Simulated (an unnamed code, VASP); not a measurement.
# Al2Ru in VASP and in the unnamed code

The input POSCAR:

```
Al2Ru
1.0
    0.0529171655      3.9973273993      4.2901603360
    2.4116476635      0.0228694021      4.2977297097
    2.3629294666      3.9769337790      0.0468751789
Al Ru
4 2
Direct
    0.0890265550      0.4259200438      0.0860103818
    0.4478321140      0.0624033042      0.3702542786
    0.1895570851      0.8171346838      0.1546400665
    0.7781889778      0.1697987011      0.8929503318
    0.7401826596      0.7465081934      0.7642399612
    0.5098601743      0.4707150283      0.4832243085
```

The input INCAR.step1:

```
PREC = Accurate ; ENCUT = 520
ISMEAR = 0 ; SIGMA = 0.01
LREAL = F ; LASPH = T
NELM = 80 ; NBANDS = 29
GGA = PE ; ALGO = Normal
EDIFF = 1E-4 ; LWAVE = T
LCHARG = F
```

Contents of INCAR.step2:

```
PREC = Accurate ; ENCUT = 520
EDIFF = 1E-6 ; ISMEAR = 0
SIGMA = 0.01 ; LREAL = F
LASPH = T ; NELM = 80
ALGO = Normal ; ISIF = 2
LWAVE = F ; LCHARG = F
METAGGA = R2SCAN ; LMIXTAU = T
NBANDS = 29 ; ISTART = 1
```

KPOINTS

```
regular mesh
0
Gamma
  1 1 1
```

Input for the unnamed code:

```yaml
crystal:
  lattice:
    - [0.0529171655, 3.9973273993, 4.290160336]
    - [2.4116476635, 0.0228694021, 4.2977297097]
    - [2.3629294666, 3.976933779, 0.0468751789]
  atoms:
    - { symbol: Al, position: [0.089026555, 0.4259200438, 0.0860103818] }
    - { symbol: Al, position: [0.447832114, 0.0624033042, 0.3702542786] }
    - { symbol: Al, position: [0.1895570851, 0.8171346838, 0.1546400665] }
    - { symbol: Al, position: [0.7781889778, 0.1697987011, 0.8929503318] }
    - { symbol: Ru, position: [0.7401826596, 0.7465081934, 0.7642399612] }
    - { symbol: Ru, position: [0.5098601743, 0.4707150283, 0.4832243085] }
basis:
  ecutwfc: 500
kpoints:
  mp_grid: { grid: [1, 1, 1] }
hamiltonian:
  xc: r2scan
scf:
  occupations: { method: gaussian, width: 0.01 }
output:
  forces: true
  stress: true
  eigenvalues: true
```

Change from the starting cell: kmesh displaced: [1, 1, 1] Gamma-centred.

Alike in both runs: task single point; functional r2SCAN; k mesh 1 × 1 × 1; occupations gaussian, width 0.01 eV; no spin polarisation.

|  | VASP | unnamed code |
| --- | --- | --- |
| version | VASP 6.6.1 | unnamed code |
| potentials or method | VASP PAW PBE potentials, release 64 (Al, Ru_pv), cutoff 520 eV | scalar-relativistic, plane waves, PAW |
| valence electrons in the cell | 40 | 44 |

The unnamed code gave:

| Property | Result |
| --- | --- |
| gap on the k mesh at the Fermi level (eV) | 1.45 |
| least direct gap on the mesh (eV) | 1.45 |
| pressure (GPa) | 16.2 |
| traceless stress, the component that is largest in VASP (GPa) | -14.62 |
| rms of the force components (eV/Å) | 2.450 |

Task: Estimate VASP's values.

Result: gap on the k mesh at the Fermi level (eV): 1.44; least direct gap on the mesh (eV): 1.44; pressure (GPa): 16.1; traceless stress, the component that is largest in VASP (GPa): -14.61; rms of the force components (eV/Å): 2.459.

VASP's potentials were made for PBE, not for r2SCAN. Atom by atom the forces differ by 0.011 eV/Å (rms over components). VASP's potentials hold 40 valence electrons a cell and the unnamed code's 44, so a difference there can come from the potentials and not from the codes.

The k mesh is coarse, so the values compare programs but aren't converged.

How long it took:

|  | VASP | unnamed code |
| --- | --- | --- |
| wall time | not given | 7 s |
| run on | 1 core | 1 thread |
| processor | Intel Xeon Platinum 8488C (Sapphire Rapids) | Arm Neoverse V2 |
| launch command | `mpirun -np 1 vasp_gam > vasp.out` | `dft run input.yaml --threads 1 --pin off --max-ram 2560MiB --backend cpu --events-out ev --progress --plain --runs-dir out` |

Each time is that of a single run on a host shared with other jobs, which can slow it. A run may also have computed things that aren't shown. The unnamed code was a development build. These times show the scale of the cost.
